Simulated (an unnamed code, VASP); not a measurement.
## CaS: VASP beside the unnamed code

```
CELL_PARAMETERS angstrom
0.00000 2.81717 2.81717
2.81717 0.00000 2.81717
2.81717 2.81717 0.00000
ATOMIC_POSITIONS crystal
Ca 0.99823 0.99823 0.99823
S 0.50000 0.50000 0.50000
```

Change from the starting cell: atom 1 moved by [-0.01, -0.01, -0.01] A.

Alike in both runs: task single point; functional PBEsol; k mesh 8 × 8 × 8; no spin polarisation.

|  | VASP | unnamed code |
| --- | --- | --- |
| version | VASP 6.6.1 | unnamed code |
| potentials or method | VASP PAW PBE potentials, release 64 (Ca_sv, S), cutoff 500 eV | all-electron LAPW, scalar-relativistic |
| occupations | gaussian, width 0.01 eV | fixed |

|  | VASP | unnamed code | unnamed code less VASP |
| --- | --- | --- | --- |
| gap on the k mesh at the Fermi level (eV) | 2.16 | 2.16 | +0.006 |
| pressure (GPa) | 0.2 | 0.0 | -0.20 |
| rms of the force components (eV/Å) | 0.035 | 0.035 | -0.0005 |

VASP's potentials were made for PBE, not for PBEsol. Atom by atom the forces differ by 0.000 eV/Å (rms over components). The unnamed code ran all-electron here, and VASP with PAW potentials.

Run times:

|  | VASP | unnamed code |
| --- | --- | --- |
| wall time | not given | 11 s |
| run on | 1 core | 1 thread |
| processor | AMD EPYC 7R13 (Zen 3) | AMD EPYC 7B13 (Zen 3) |
| launch command | `mpirun -np 1 vasp_std > vasp.out` | `dft run input.yaml --threads 1 --pin off --max-ram 3072MiB --backend cpu --events-out ev --progress --plain --runs-dir out` |

Each time is that of a single run on a host shared with other jobs, which can slow it. A time includes anything else that the run computed. The unnamed code was a development build. These times show the scale of the cost.
